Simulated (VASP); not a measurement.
# K (P6_3/mmc) in VASP: further runs

K is run at these levels: PBEsol; tasks: single point.

Program: VASP 6.6.1. These are calculated values, not measurements. Logs are shortened: lines on timing, memory, paths and dates and some standing lists are left out, and cuts for length are marked.

### 1 The cell of the first run

The structure is hexagonal, space group P6_3/mmc (No. 194). Conventional cell: a = 4.688 Å, b = 4.688 Å, c = 15.433 Å, α = 90.00°, β = 90.00°, γ = 120.00°.

This isn't the form of K at room conditions, which is bcc.

### 2 Single point, PBEsol

INCAR reads:

```
PREC = Accurate
ENCUT = 500
EDIFF = 1E-6
ISMEAR = -1
SIGMA = 0.1
LREAL = False
LASPH = True
NELM = 120
ALGO = Normal
ISIF = 2
LWAVE = False
LCHARG = False
GGA = PS
NBANDS = 26
GGA_COMPAT = False
```

KPOINTS reads:

```
Automatic mesh
0
Gamma
  6 6 2
```

POSCAR reads:

```
K
1.0
    4.6875974683      0.0000000000      0.0000000000
   -2.3437987341      4.0595785096      0.0000000000
    0.0000000000      0.0000000000     15.4330614331
K
4
Direct
    0.0000000000      0.0000000000      0.0000000000
    0.3333333333      0.6666666667      0.7500000000
    0.0000000000      0.0000000000      0.5000000000
    0.6666666667      0.3333333333      0.2500000000
```

Potentials or basis: VASP PAW PBE potentials, release 64 (K_sv).

Started as:

```
> cat potpaw_PBE.64/K_sv/POTCAR > POTCAR
> mpirun -np 1 vasp_std > vasp.out
```

OUTCAR:

```text
PREC = Accurate
   ENCUT = 500
   EDIFF = 1E-6
   ISMEAR = -1
   LREAL = False
   LASPH = True
   NELM = 120
   ISIF = 2
   GGA = PS

 ion  position               nearest neighbor table
   1  0.000  0.000  0.000-
   2  0.333  0.667  0.750-
   3  0.000  0.000  0.500-
   4  0.667  0.333  0.250-

  LATTYP: Found a hexagonal cell.
 ALAT       =     4.6875974683
 C/A-ratio  =     3.2923179811

  Lattice vectors:

 A1 = (   4.6875974683,   0.0000000000,   0.0000000000)
 A2 = (  -2.3437987341,   4.0595785096,   0.0000000000)
 A3 = (   0.0000000000,   0.0000000000,  15.4330614331)

Analysis of symmetry for initial positions (statically):
=====================================================================
 Subroutine PRICEL returns:
 Original cell was already a primitive cell.

 Routine SETGRP: Setting up the symmetry group for a
 hexagonal supercell.

 Subroutine GETGRP returns: Found 24 space group operations
 (whereof 12 operations were pure point group operations)
 out of a pool of 24 trial point group operations.

The static configuration has the point symmetry D_3d.
 The point group associated with its full space group is D_6h.

Analysis of symmetry for dynamics (positions and initial velocities):
=====================================================================
 Subroutine PRICEL returns:
 Original cell was already a primitive cell.

 Routine SETGRP: Setting up the symmetry group for a
 hexagonal supercell.

 Subroutine GETGRP returns: Found 24 space group operations
 (whereof 12 operations were pure point group operations)
 out of a pool of 24 trial point group operations.

The dynamic configuration has the point symmetry D_3d.
 The point group associated with its full space group is D_6h.

 Subroutine INISYM returns: Found 24 space group operations
 (whereof 12 operations are pure point group operations),
 and found     1 'primitive' translations

----------------------------------------------------------------------------------------

                                     Primitive cell

  volume of cell :     293.6861

  direct lattice vectors                    reciprocal lattice vectors
     4.687597468  0.000000000  0.000000000     0.213328898  0.123165496  0.000000000
    -2.343798734  4.059578510  0.000000000     0.000000000  0.246330992  0.000000000
     0.000000000  0.000000000 15.433061433     0.000000000  0.000000000  0.064795958

  length of vectors
     4.687597468  4.687597485 15.433061433     0.246330993  0.246330992  0.064795958

  position of ions in fractional coordinates (direct lattice)
     0.000000000  0.000000000  0.000000000
     0.333333333  0.666666667  0.750000000
     0.000000000  0.000000000  0.500000000
     0.666666667  0.333333333  0.250000000

  ion indices of the primitive-cell ions
   primitive index   ion index
                 1           1
                 2           2
                 3           3
                 4           4

----------------------------------------------------------------------------------------

 KPOINTS: Automatic mesh

Automatic generation of k-mesh.
 Grid dimensions read from file:
 generate k-points for:    6    6    2

 Generating k-lattice:

  Cartesian coordinates                     Fractional coordinates (reciprocal lattice)
     0.035554816  0.020527583  0.000000000     0.166666667  0.000000000  0.000000000
     0.000000000  0.041055165  0.000000000     0.000000000  0.166666667  0.000000000
     0.000000000  0.000000000  0.032397979     0.000000000  0.000000000  0.500000000

  Length of vectors
     0.041055165  0.041055165  0.032397979

  Shift w.r.t. Gamma in fractional coordinates (k-lattice)
     0.000000000  0.000000000  0.000000000

 Subroutine IBZKPT returns following result:
 ===========================================

 Found     14 irreducible k-points:

 Following reciprocal coordinates:
            Coordinates               Weight
  0.000000  0.000000  0.000000      1.000000
  0.166667  0.000000  0.000000      6.000000
  0.333333 -0.000000  0.000000      6.000000
  0.500000  0.000000  0.000000      3.000000
  0.166667  0.166667  0.000000      6.000000
  0.333333  0.166667  0.000000     12.000000
  0.333333  0.333333  0.000000      2.000000
  0.000000  0.000000  0.500000      1.000000
  0.166667  0.000000  0.500000      6.000000
  0.333333 -0.000000  0.500000      6.000000
  0.500000  0.000000  0.500000      3.000000
  0.166667  0.166667  0.500000      6.000000
  0.333333  0.166667  0.500000     12.000000
  0.333333  0.333333  0.500000      2.000000
   k-points           NKPTS =     14   k-points in BZ     NKDIM =     14   number of bands    NBANDS=     26
   number of dos      NEDOS =    301   number of ions     NIONS =      4
   total plane-waves  NPLWV = 155520
   dimension x,y,z NGX =    36 NGY =   36 NGZ =  120
   dimension x,y,z NGXF=    72 NGYF=   72 NGZF=  240
   ions per type =               4
   NGX,Y,Z   is equivalent  to a cutoff of  12.77, 12.77, 12.93 a.u.
   NGXF,Y,Z  is equivalent  to a cutoff of  25.53, 25.53, 25.85 a.u.
 SYSTEM =  unknown system
   PREC   = accura    normal or accurate (medium, high low for compatibility)
   ISTART =      0    job   : 0-new  1-cont  2-samecut
   ICHARG =      2    charge: 1-file 2-atom 10-const
   ISPIN  =      1    spin polarized calculation?
   LNONCOLLINEAR =      F non collinear calculations
   LSORBIT =      F    spin-orbit coupling
   LASPH  =      T    aspherical Exc in radial PAW
   ENCUT  =  500.0 eV  36.75 Ry    6.06 a.u.   8.55  8.55 28.14*2*pi/ulx,y,z
   NELM   =    120;   NELMIN=  2; NELMDL= -5     # of ELM steps
   EDIFF  = 0.1E-05   stopping-criterion for ELM
   LREAL  =      F    real-space projection
   EDIFFG = 0.1E-04   stopping-criterion for IOM
   NSW    =      0    number of steps for IOM
   IBRION =     -1    ionic relax: 0-MD 1-quasi-New 2-CG
   NFREE  =      0    steps in history (QN), initial steepest desc. (CG)
   ISIF   =      2    stress and relaxation
   ISYM   =      2    0-nonsym 1-usesym 2-fastsym
   POTIM  = 0.5000    time-step for ionic-motion
   TEBEG  =    0.0;   TEEND  =   0.0 temperature during run
   PSTRESS=    0.0 pullay stress
   NELECT =      36.0000    total number of electrons
   NUPDOWN=      -1.0000    fix difference up-down
   EMIN   =  10.00;   EMAX   =-10.00  energy-range for DOS
   EFERMI =   0.00;   METHOD = LEGACY
   ISMEAR =    -1;   SIGMA  =   0.10  broadening in eV -4-tet -1-fermi 0-gaus
   EFERMI_NEDOS =   21; number of points for ismear=-14 and -15
   IALGO  =     38    algorithm
   IMIX   =      4    mixing-type and parameters
     AMIX     =   0.40;   BMIX     =  1.00
     AMIX_MAG =   1.60;   BMIX_MAG =  1.00
  volume/ion in A,a.u.               =      73.42       495.47
  Fermi-wavevector in a.u.,A,eV,Ry     =   0.813232  1.536786  8.998166  0.661347
  Thomas-Fermi vector in A             =   1.922920
   LORBIT       =      0    0 simple, 1 ext, 2 COOP (PROOUT), +10 PAW based schemes
   GGA     = PS    functional components
   LHFCALC =     F    Hartree Fock is set to
   AEXX    =    0.0000 exact exchange contribution
   IVDW    =     0    specifies the selected vdW correction
   LEPSILON=     F    determine dielectric tensor
   LRPA    =     F    only Hartree local field effects (RPA)
 non-spin polarized calculation
  energy-cutoff  :      500.00
  volume of cell :      293.69
 maximum number of plane-waves:      7539
 NGX is ok and might be reduce to    36

 number of electron      36.0000001 magnetization

 Free energy of the ion-electron system (eV)
  ---------------------------------------------------
  ext. energy  EPLUGINS =         0.00000000
  ---------------------------------------------------
  free energy    TOTEN  =        -4.57510734 eV

  energy without entropy =       -4.47647161  energy(sigma->0) =       -4.52578947

 E-fermi :  -0.1676     XC(G=0):  -5.7002

 val. band max:       -0.2906185923   @ k =   0.3333   0.1667   0.5000
 cond. band min:      -0.0554693940   @ k =   0.1667   0.1667   0.5000
 fundamental gap:      0.2351491984
 Fermi energy:        -0.1675545295

 k-point     1 :       0.0000    0.0000    0.0000
  band No.  band energies     occupation
      1     -32.1503      2.00000
      2     -32.1486      2.00000
      3     -32.1482      2.00000
      4     -32.1466      2.00000
      5     -15.7276      2.00000
      6     -15.6950      2.00000
[... 18 lines left out ...]
     25       3.9076      0.00000
     26       3.9775      0.00000

 k-point     2 :       0.1667    0.0000    0.0000
  band No.  band energies     occupation
      1     -32.1494      2.00000
      2     -32.1480      2.00000
      3     -32.1475      2.00000
      4     -32.1461      2.00000
      5     -15.7218      2.00000
      6     -15.6975      2.00000
[... 18 lines left out ...]
     25       3.2421      0.00000
     26       3.2548      0.00000

 k-point     3 :       0.3333   -0.0000    0.0000
  band No.  band energies     occupation
      1     -32.1475      2.00000
      2     -32.1467      2.00000
      3     -32.1462      2.00000
      4     -32.1453      2.00000
      5     -15.7161      2.00000
      6     -15.7158      2.00000
[... 18 lines left out ...]
     25       2.5895      0.00000
     26       2.6562      0.00000

 k-point     4 :       0.5000    0.0000    0.0000
  band No.  band energies     occupation
      1     -32.1464      2.00000
      2     -32.1460      2.00000
      3     -32.1455      2.00000
      4     -32.1451      2.00000
      5     -15.7284      2.00000
      6     -15.7268      2.00000
[... 18 lines left out ...]
     25       1.9482      0.00000
     26       2.2848      0.00000
[... 206 lines left out ...]
      1     -32.1477      2.00000
      2     -32.1477      2.00000
      3     -32.1459      2.00000
      4     -32.1459      2.00000
      5     -15.7120      2.00000
      6     -15.7120      2.00000
[... 18 lines left out ...]
     25       2.6921      0.00000
     26       2.6921      0.00000

 k-point    13 :       0.3333    0.1667    0.5000
  band No.  band energies     occupation
      1     -32.1463      2.00000
      2     -32.1463      2.00000
      3     -32.1453      2.00000
      4     -32.1453      2.00000
      5     -15.7186      2.00000
      6     -15.7186      2.00000
[... 18 lines left out ...]
     25       2.1165      0.00000
     26       2.1165      0.00000

 k-point    14 :       0.3333    0.3333    0.5000
  band No.  band energies     occupation
      1     -32.1457      2.00000
      2     -32.1457      2.00000
      3     -32.1452      2.00000
      4     -32.1452      2.00000
      5     -15.7130      2.00000
      6     -15.7130      2.00000
[... 18 lines left out ...]
     25       1.7443      0.00000
     26       1.7443      0.00000

------------------------ aborting loop because EDIFF is reached ----------------------------------------

  FORCE on cell =-STRESS in cart. coord.  units (eV):
  Direction    XX          YY          ZZ          XY          YZ          ZX
  --------------------------------------------------------------------------------------
  -------------------------------------------------------------------------------------
  Total       -0.0996391     -0.0996391     -0.3900672     -0.0000000      0.0000000      0.0000000
  in kB       -0.5435720     -0.5435720     -2.1279755     -0.0000000      0.0000000      0.0000000
  external PRESSURE =      -1.0717065 kB  Pullay stress =       0.0000000 kB

 VOLUME and BASIS-vectors are now :
 -----------------------------------------------------------------------------
  energy-cutoff  :      500.00
  volume of cell :      293.69
      direct lattice vectors                 reciprocal lattice vectors
     4.687597468  0.000000000  0.000000000     0.213328898  0.123165496  0.000000000
    -2.343798734  4.059578510  0.000000000     0.000000000  0.246330992  0.000000000
     0.000000000  0.000000000 15.433061433     0.000000000  0.000000000  0.064795958

 POSITION                                       TOTAL-FORCE (eV/Angst)
 -----------------------------------------------------------------------------------
      0.00000      0.00000      0.00000         0.000000      0.000000      0.000000
     -0.00000      2.70639     11.57480         0.000000     -0.000000      0.000000
      0.00000      0.00000      7.71653        -0.000000      0.000000      0.000000
      2.34380      1.35319      3.85827        -0.000000      0.000000     -0.000000
 -----------------------------------------------------------------------------------
    total drift:                               -0.000000      0.000000     -0.000000

  FREE ENERGIE OF THE ION-ELECTRON SYSTEM (eV)
  ---------------------------------------------------
  free  energy   TOTEN  =        -4.5751073355 eV

  energy  without entropy=       -4.4764716079  energy(sigma->0) =       -4.52578947
```

Wall time 97 s (1 thread of Intel Xeon 8481C, shared host); peak memory 0.41 GiB.

Results:

| Item | Value |
| --- | --- |
| Free energy | -4.5751 eV |
| Pressure | -0.1 GPa |
| Band gap on the k mesh | zero (bands 18 and 19 overlap by 2.36 eV) |

Caveat: the PAW data sets were made with another functional, which shifts forces and pressure a little.

(Continued in part 2 of 2.)

The gap in the log of VASP goes by the Fermi energy; the results here count the filled bands.